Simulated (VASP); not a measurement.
# Mo2S (Fm-3m) in VASP: single point with r2SCAN

Aim: the single point of Mo2S with r2SCAN.

Everything below comes from runs of VASP 6.6.1. Logs are shortened: lines on timing, memory, paths and dates and some standing lists are left out, and cuts for length are marked.

**1. The cell of the first run**

It takes space group Fm-3m (No. 225, cubic). The conventional cell has a = 6.588 Å, b = 6.588 Å, c = 6.588 Å, α = 90.00°, β = 90.00°, γ = 90.00°. S (site symmetry m-3m) has 8 Mo at 2.85 Å within 3.8 Å. Within 3.8 Å of Mo (site symmetry -43m) lie 4 S at 2.85 Å and 6 Mo at 3.29 Å.

**2. Single point, r2SCAN**

POSCAR

```
Mo2S
1.0
    0.0000000000      3.2937735000      3.2937735000
    3.2937735000      0.0000000000      3.2937735000
    3.2937735000      3.2937735000      0.0000000000
S Mo
1 2
Direct
    0.0000000000      0.0000000000      0.0000000000
    0.2500000000      0.2500000000      0.2500000000
    0.7500000000      0.7500000000      0.7500000000
```

INCAR.step1

```
SYSTEM = Mo2S
  ALGO = Normal
  EDIFF = 1E-5
  ENCUT = 550
  GGA = PE
  GGA_COMPAT = .FALSE.
  ISMEAR = -1
  LASPH = .TRUE.
  LCHARG = .FALSE.
  LREAL = .FALSE.
  LWAVE = .TRUE.
  NBANDS = 24
  NELM = 120
  PREC = Accurate
  SIGMA = 0.1
```

INCAR.step2

```
SYSTEM = Mo2S
  ALGO = Normal
  EDIFF = 1E-6
  ENCUT = 550
  GGA_COMPAT = .FALSE.
  ISIF = 2
  ISMEAR = -1
  ISTART = 1
  LASPH = .TRUE.
  LCHARG = .FALSE.
  LMIXTAU = .TRUE.
  LREAL = .FALSE.
  LWAVE = .FALSE.
  METAGGA = R2SCAN
  NBANDS = 24
  NELM = 120
  PREC = Accurate
  SIGMA = 0.1
```

KPOINTS

```
k-points
0
G
  9 9 9
  0 0 0
```

Potentials or basis: VASP PAW PBE potentials, release 64 (S, Mo_sv).

Started as:

```console
cat potpaw_PBE.64/S/POTCAR potpaw_PBE.64/Mo_sv/POTCAR > POTCAR
cp INCAR.step1 INCAR
mpirun -np 1 vasp_std > vasp.out
cp INCAR.step2 INCAR
mpirun -np 1 vasp_std > vasp.out
```

OUTCAR:

```text
SYSTEM = Mo2S
   EDIFF = 1E-6
   ENCUT = 550
   ISIF = 2
   ISMEAR = -1
   ISTART = 1
   LASPH = .TRUE.
   LREAL = .FALSE.
   METAGGA = R2SCAN
   NELM = 120
   PREC = Accurate

 ion  position               nearest neighbor table
   1  0.000  0.000  0.000-   3 2.85   3 2.85   3 2.85   2 2.85   2 2.85   2 2.85   3 2.85   2 2.85

   2  0.250  0.250  0.250-   1 2.85   1 2.85   1 2.85   1 2.85   3 3.29   3 3.29   3 3.29   3 3.29
                             3 3.29   3 3.29
   3  0.750  0.750  0.750-   1 2.85   1 2.85   1 2.85   1 2.85   2 3.29   2 3.29   2 3.29   2 3.29
                             2 3.29   2 3.29

  LATTYP: Found a face centered cubic cell.
 ALAT       =     6.5875470000

  Lattice vectors:

 A1 = (   0.0000000000,   3.2937735000,   3.2937735000)
 A2 = (   3.2937735000,   0.0000000000,   3.2937735000)
 A3 = (   3.2937735000,   3.2937735000,   0.0000000000)

Analysis of symmetry for initial positions (statically):
=====================================================================
 Subroutine PRICEL returns:
 Original cell was already a primitive cell.

 Routine SETGRP: Setting up the symmetry group for a
 face centered cubic supercell.

 Subroutine GETGRP returns: Found 48 space group operations
 (whereof 48 operations were pure point group operations)
 out of a pool of 48 trial point group operations.

The static configuration has the point symmetry O_h .

Analysis of symmetry for dynamics (positions and initial velocities):
=====================================================================
 Subroutine PRICEL returns:
 Original cell was already a primitive cell.

 Routine SETGRP: Setting up the symmetry group for a
 face centered cubic supercell.

 Subroutine GETGRP returns: Found 48 space group operations
 (whereof 48 operations were pure point group operations)
 out of a pool of 48 trial point group operations.

The dynamic configuration has the point symmetry O_h .

 Subroutine INISYM returns: Found 48 space group operations
 (whereof 48 operations are pure point group operations),
 and found     1 'primitive' translations

----------------------------------------------------------------------------------------

                                     Primitive cell

  volume of cell :      71.4679

  direct lattice vectors                    reciprocal lattice vectors
     0.000000000  3.293773500  3.293773500    -0.151801573  0.151801573  0.151801573
     3.293773500  0.000000000  3.293773500     0.151801573 -0.151801573  0.151801573
     3.293773500  3.293773500  0.000000000     0.151801573  0.151801573 -0.151801573

  length of vectors
     4.658099155  4.658099155  4.658099155     0.262928038  0.262928038  0.262928038

  position of ions in fractional coordinates (direct lattice)
     0.000000000  0.000000000  0.000000000
     0.250000000  0.250000000  0.250000000
     0.750000000  0.750000000  0.750000000

  ion indices of the primitive-cell ions
   primitive index   ion index
                 1           1
                 2           2
                 3           3

----------------------------------------------------------------------------------------

 KPOINTS: k-points

Automatic generation of k-mesh.
 Grid dimensions read from file:
 generate k-points for:    9    9    9

 Generating k-lattice:

  Cartesian coordinates                     Fractional coordinates (reciprocal lattice)
    -0.016866841  0.016866841  0.016866841     0.111111111  0.000000000  0.000000000
     0.016866841 -0.016866841  0.016866841     0.000000000  0.111111111  0.000000000
     0.016866841  0.016866841 -0.016866841     0.000000000  0.000000000  0.111111111

  Length of vectors
     0.029214226  0.029214226  0.029214226

  Shift w.r.t. Gamma in fractional coordinates (k-lattice)
     0.000000000  0.000000000  0.000000000

 Subroutine IBZKPT returns following result:
 ===========================================

 Found     35 irreducible k-points:

 Following reciprocal coordinates:
            Coordinates               Weight
  0.000000  0.000000  0.000000      1.000000
  0.111111  0.000000  0.000000      8.000000
  0.222222  0.000000  0.000000      8.000000
  0.333333  0.000000  0.000000      8.000000
  0.444444  0.000000  0.000000      8.000000
  0.111111  0.111111  0.000000      6.000000
[... 16 lines left out ...]
 -0.333333  0.333333  0.000000     12.000000
  0.444444  0.444444  0.000000      6.000000
 [... further k-points ...]
   k-points           NKPTS =     35   k-points in BZ     NKDIM =     35   number of bands    NBANDS=     24
   number of dos      NEDOS =    301   number of ions     NIONS =      3
   total plane-waves  NPLWV =  46656
   dimension x,y,z NGX =    36 NGY =   36 NGZ =   36
   dimension x,y,z NGXF=    72 NGYF=   72 NGZF=   72
   ions per type =               1   2
   NGX,Y,Z   is equivalent  to a cutoff of  12.85, 12.85, 12.85 a.u.
   NGXF,Y,Z  is equivalent  to a cutoff of  25.70, 25.70, 25.70 a.u.
 SYSTEM =  Mo2S
   PREC   = accura    normal or accurate (medium, high low for compatibility)
   ISTART =      1    job   : 0-new  1-cont  2-samecut
   ICHARG =      0    charge: 1-file 2-atom 10-const
   ISPIN  =      1    spin polarized calculation?
   LNONCOLLINEAR =      F non collinear calculations
   LSORBIT =      F    spin-orbit coupling
   LASPH  =      T    aspherical Exc in radial PAW
   ENCUT  =  550.0 eV  40.42 Ry    6.36 a.u.   8.91  8.91  8.91*2*pi/ulx,y,z
   NELM   =    120;   NELMIN=  2; NELMDL=  0     # of ELM steps
   EDIFF  = 0.1E-05   stopping-criterion for ELM
   LREAL  =      F    real-space projection
   EDIFFG = 0.1E-04   stopping-criterion for IOM
   NSW    =      0    number of steps for IOM
   IBRION =     -1    ionic relax: 0-MD 1-quasi-New 2-CG
   NFREE  =      0    steps in history (QN), initial steepest desc. (CG)
   ISIF   =      2    stress and relaxation
   ISYM   =      2    0-nonsym 1-usesym 2-fastsym
   POTIM  = 0.5000    time-step for ionic-motion
   TEBEG  =    0.0;   TEEND  =   0.0 temperature during run
   PSTRESS=    0.0 pullay stress
   NELECT =      34.0000    total number of electrons
   NUPDOWN=      -1.0000    fix difference up-down
   EMIN   =  10.00;   EMAX   =-10.00  energy-range for DOS
   EFERMI =   0.00;   METHOD = LEGACY
   ISMEAR =    -1;   SIGMA  =   0.10  broadening in eV -4-tet -1-fermi 0-gaus
   EFERMI_NEDOS =   21; number of points for ismear=-14 and -15
   IALGO  =     38    algorithm
   IMIX   =      4    mixing-type and parameters
     AMIX     =   0.40;   BMIX     =  1.00
     AMIX_MAG =   1.60;   BMIX_MAG =  1.00
  volume/ion in A,a.u.               =      23.82       160.76
  Fermi-wavevector in a.u.,A,eV,Ry     =   1.278000  2.415069 22.222166  1.633283
  Thomas-Fermi vector in A             =   2.410567
   LORBIT       =      0    0 simple, 1 ext, 2 COOP (PROOUT), +10 PAW based schemes
   METAGGA = R2SCAN    functional components
   LHFCALC =     F    Hartree Fock is set to
   AEXX    =    0.0000 exact exchange contribution
   IVDW    =     0    specifies the selected vdW correction
   LEPSILON=     F    determine dielectric tensor
   LRPA    =     F    only Hartree local field effects (RPA)
 non-spin polarized calculation
  energy-cutoff  :      550.00
  volume of cell :       71.47
 maximum number of plane-waves:      2122
   NGX = 17   NGY = 17   NGZ = 17

 number of electron      33.9999998 magnetization

 Free energy of the ion-electron system (eV)
  ---------------------------------------------------
  ext. energy  EPLUGINS =         0.00000000
  ---------------------------------------------------
  free energy    TOTEN  =       -55.03157387 eV

  energy without entropy =      -54.80789085  energy(sigma->0) =      -54.91973236

 E-fermi :   6.3426     XC(G=0): -11.0192

 val. band max:        6.3331469448   @ k =  -0.2222   0.1111   0.0000
 cond. band min:       6.3429790215   @ k =   0.2222   0.1111   0.0000
 fundamental gap:      0.0098320767
 Fermi energy:         6.3425813584

 k-point     1 :       0.0000    0.0000    0.0000
  band No.  band energies     occupation
      1     -56.8901      2.00000
      2     -56.8546      2.00000
      3     -30.2643      2.00000
      4     -30.2643      2.00000
      5     -30.2643      2.00000
      6     -30.1333      2.00000
[... 16 lines left out ...]
     23       8.2570      0.00000
     24      10.8531      0.00000

 k-point     2 :       0.1111    0.0000    0.0000
  band No.  band energies     occupation
      1     -56.8890      2.00000
      2     -56.8556      2.00000
      3     -30.2610      2.00000
      4     -30.2605      2.00000
      5     -30.2605      2.00000
      6     -30.1380      2.00000
[... 16 lines left out ...]
     23       8.1003      0.00000
     24      10.4580      0.00000

 k-point     3 :       0.2222    0.0000    0.0000
  band No.  band energies     occupation
      1     -56.8859      2.00000
      2     -56.8587      2.00000
      3     -30.2513      2.00000
      4     -30.2496      2.00000
      5     -30.2496      2.00000
      6     -30.1514      2.00000
[... 16 lines left out ...]
     23       8.1943      0.00000
     24      10.0702      0.00000

 k-point     4 :       0.3333    0.0000    0.0000
  band No.  band energies     occupation
      1     -56.8811      2.00000
      2     -56.8634      2.00000
      3     -30.2359      2.00000
      4     -30.2326      2.00000
      5     -30.2326      2.00000
      6     -30.1708      2.00000
[... 16 lines left out ...]
     23       8.3346      0.00000
     24      10.2352      0.00000

 k-point     5 :       0.4444    0.0000    0.0000
  band No.  band energies     occupation
      1     -56.8753      2.00000
      2     -56.8691      2.00000
      3     -30.2161      2.00000
      4     -30.2115      2.00000
      5     -30.2115      2.00000
      6     -30.1932      2.00000
[... 451 lines left out ...]
 k-point    22 :      -0.4444    0.3333    0.0000
  band No.  band energies     occupation
      1     -56.8757      2.00000
      2     -56.8687      2.00000
      3     -30.2930      2.00000
      4     -30.2658      2.00000
      5     -30.2645      2.00000
      6     -30.1380      2.00000
[... 16 lines left out ...]
     23       9.4377      0.00000
     24      11.3430      0.00000

 k-point    23 :      -0.3333    0.3333    0.0000
  band No.  band energies     occupation
      1     -56.8722      2.00000
      2     -56.8722      2.00000
      3     -30.2927      2.00000
      4     -30.2479      2.00000
      5     -30.2453      2.00000
      6     -30.1579      2.00000
[... 16 lines left out ...]
     23       9.3522      0.00000
     24      11.2972      0.00000

 k-point    24 :       0.4444    0.4444    0.0000
  band No.  band energies     occupation
      1     -56.8784      2.00000
      2     -56.8659      2.00000
      3     -30.2975      2.00000
      4     -30.2818      2.00000
      5     -30.2818      2.00000
      6     -30.1198      2.00000
[... 16 lines left out ...]
     23       9.0666      0.00000
     24      11.5682      0.00000

 [... further k-points ...]
[... 5 lines left out ...]
  --------------------------------------------------------------------------------------
  -------------------------------------------------------------------------------------
  Total      -14.6039363    -14.6039363    -14.6039363     -0.0000000     -0.0000000      0.0000000
  in kB     -327.3929505   -327.3929505   -327.3929505     -0.0000000     -0.0000000      0.0000000
  external PRESSURE =    -327.3929505 kB  Pullay stress =       0.0000000 kB

 VOLUME and BASIS-vectors are now :
 -----------------------------------------------------------------------------
  energy-cutoff  :      550.00
  volume of cell :       71.47
      direct lattice vectors                 reciprocal lattice vectors
     0.000000000  3.293773500  3.293773500    -0.151801573  0.151801573  0.151801573
     3.293773500  0.000000000  3.293773500     0.151801573 -0.151801573  0.151801573
     3.293773500  3.293773500  0.000000000     0.151801573  0.151801573 -0.151801573

 POSITION                                       TOTAL-FORCE (eV/Angst)
 -----------------------------------------------------------------------------------
      0.00000      0.00000      0.00000         0.000000      0.000000      0.000000
      1.64689      1.64689      1.64689        -0.000000     -0.000000     -0.000000
      4.94066      4.94066      4.94066         0.000000      0.000000      0.000000
 -----------------------------------------------------------------------------------
    total drift:                                0.000000      0.000000      0.000000

  FREE ENERGIE OF THE ION-ELECTRON SYSTEM (eV)
  ---------------------------------------------------
  free  energy   TOTEN  =       -55.0315738654 eV

  energy  without entropy=      -54.8078908546  energy(sigma->0) =      -54.91973236
```

Run time: 5.5 min. Hardware: 1 thread of Intel Xeon 8481C, shared host; peak memory 0.24 GiB.

Results:

* Free energy: -55.0316 eV
* Pressure: -32.7 GPa
* Band gap on the k mesh: zero (bands 17 and 18 overlap by 1.24 eV)

Caveat: the cell stands under tension; the PAW data sets were made with another functional, which shifts forces and pressure a little.
